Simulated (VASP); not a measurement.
Set up this calculation in VASP 6.6.1, as the native input.

```
Task                   : single point
Functional             : BLYP
Dispersion             : D3(BJ)
Potentials or basis    : VASP PAW PBE potentials, release 64 (Co_sv)
Cutoff                 : 690 eV
k mesh                 : 12 × 12 × 4
Occupations            : fermi-dirac, width 0.05 eV
Spin                   : collinear spin, ferromagnetic start
Starting moments       : [2.0, 2.0, 2.0, 2.0] μB
Dipole correction      : no
Further INCAR settings : ALGO = Normal; EDIFF = 1e-06; NBANDS = 46
```

The structure of Co lies in POSCAR:

```
Co
1.0
    2.4764874730      0.0000000000      0.0000000000
   -1.2382437365      2.1447010637      0.0000000000
    0.0000000000      0.0000000000      8.0025760280
Co
4
Direct
    0.6666666667      0.3333333333      0.7500000000
    0.0000000000      0.0000000000      0.5000000000
    0.3333333333      0.6666666667      0.2500000000
    0.0000000000      0.0000000000      0.0000000000
```

One way to write it, as run:

INCAR

```
AGGAC = 1.0 ; AGGAX = 1.0
ALDAC = 0.0 ; ALDAX = 1.0
ALGO = Normal ; EDIFF = 1E-6
ENCUT = 690 ; GGA = B5
GGA_COMPAT = F ; ISIF = 2
ISMEAR = -1 ; ISPIN = 2
IVDW = 12 ; LASPH = T
LCHARG = T ; LELF = T
LMAXMIX = 4 ; LORBIT = 11
LREAL = F ; LVHAR = T
LWAVE = F ; MAGMOM = 2 2 2 2
NBANDS = 46 ; NELM = 200
PREC = Accurate ; SIGMA = 0.05
VDW_A1 = 0.4298 ; VDW_A2 = 4.2359
VDW_S6 = 1.0 ; VDW_S8 = 2.6996
```

KPOINTS

```
k-points
0
Gamma
  12 12 4
```

Potentials or basis: VASP PAW PBE potentials, release 64 (Co_sv).

The run is started by

```console
$ cat potpaw_PBE.64/Co_sv/POTCAR > POTCAR
$ mpirun -np 1 vasp_std > vasp.out
```

Results of the run:

```
Pressure                                              : -0.9 GPa
Net moment                                            : 6.41 μB per cell
Site moments                                          : Co +1.66, +1.64 (each value once) μB
Valence electrons inside the program's atomic spheres : Co 15.13
Dispersion energy per atom                            : -0.974 eV
```

Caveat: the PAW data sets were made with another functional, which shifts forces and pressure a little.

Run time: 5.9 min on 1 thread of Intel(R) Xeon(R) Platinum 8559C (Emerald Rapids), with other jobs on the host, peak memory 0.36 GiB.
